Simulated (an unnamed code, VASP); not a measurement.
# ScAl3: VASP beside the unnamed code

Contents of POSCAR:

```
ScAl3
1.0
    3.8364264546     -0.0549892927      0.0951411283
   -0.0549892927      4.3815552474     -0.3076479972
    0.0951411283     -0.3076479972      4.0386280059
Sc Al
1 3
Direct
   -0.0026203122      0.0001209710     -0.0007698575
    0.5020124316     -0.0003390574      0.4998275252
    0.0008639782      0.4974188491      0.5026093365
    0.4997439024      0.5027992374     -0.0016670042
```

INCAR.step1

```
SYSTEM = ScAl3
  PREC = Accurate
  ENCUT = 520
  ISMEAR = 0
  SIGMA = 0.15
  LREAL = .False.
  LASPH = .True.
  NELM = 100
  NBANDS = 18
  GGA = PE
  ALGO = Normal
  EDIFF = 1E-4
  LWAVE = .True.
  LCHARG = .False.
```

The input INCAR.step2:

```
SYSTEM = ScAl3
  PREC = Accurate
  ENCUT = 520
  EDIFF = 1E-6
  ISMEAR = 0
  SIGMA = 0.15
  LREAL = .False.
  LASPH = .True.
  NELM = 100
  ALGO = Normal
  ISIF = 2
  LWAVE = .False.
  LCHARG = .False.
  METAGGA = R2SCAN
  LMIXTAU = .True.
  NBANDS = 18
  ISTART = 1
```

KPOINTS

```
Automatic mesh
0
Gamma
  8 8 8
  0 0 0
```

Input for the unnamed code:

```yaml
crystal:
  lattice:
    - [3.8364264546, -0.0549892927, 0.0951411283]
    - [-0.0549892927, 4.3815552474, -0.3076479972]
    - [0.0951411283, -0.3076479972, 4.0386280059]
  atoms:
    - { symbol: Sc, position: [-0.0026203122, 0.000120971, -0.0007698575] }
    - { symbol: Al, position: [0.5020124316, -0.0003390574, 0.4998275252] }
    - { symbol: Al, position: [0.0008639782, 0.4974188491, 0.5026093365] }
    - { symbol: Al, position: [0.4997439024, 0.5027992374, -0.0016670042] }
basis:
  ecutwfc: 500
kpoints:
  mp_grid: { grid: [8, 8, 8] }
hamiltonian:
  xc: r2scan
scf:
  occupations: { method: gaussian, width: 0.15 }
output:
  forces: true
  stress: true
  eigenvalues: true
  write_density: true
  write_potential: true
  elf: true
  volumetric_format: npy
```

Change from the starting cell: cell sheared at random, sigma 0.06, atoms nudged by 0.01 Å.

Alike in both runs: task single point; functional r2SCAN; k mesh 8 × 8 × 8; occupations gaussian, width 0.15 eV; no spin polarisation.

```csv
,VASP,unnamed code
version,VASP 6.6.1,unnamed code
potentials or method,"VASP PAW PBE potentials, release 64 (Sc_sv, Al)","scalar-relativistic, plane waves, PAW"
plane-wave cutoff (eV),520,500
valence electrons in the cell,20,20
```

|  | VASP | unnamed code | unnamed code less VASP |
| --- | --- | --- | --- |
| gap on the k mesh at the Fermi level (eV) | none | none | - |
| pressure (GPa) | 4.1 | 4.1 | 0.00 |
| traceless stress, the component that is largest in VASP (GPa) | -8.51 | -8.51 | -0.008 |
| rms of the force components (eV/Å) | 0.073 | 0.073 | 0.0000 |

VASP's potentials were made for PBE, not for r2SCAN. Atom by atom the forces differ by 0.000 eV/Å (rms over components). A gap of «none» marks a metal or a gap that the smearing closes. The functional is the same, so the differences come from potentials, cutoffs and numerics.

Run times:

- unnamed code: 30 s of wall time on 2 threads of an Arm Neoverse V2, started by `dft run input.yaml --threads 2 --pin off --max-ram 5120MiB --backend cpu --events-out ev --progress --plain --runs-dir out`.

Each run was timed once on a shared host, so it is rough. A run may also have computed things that aren't shown. The unnamed code was a development build.
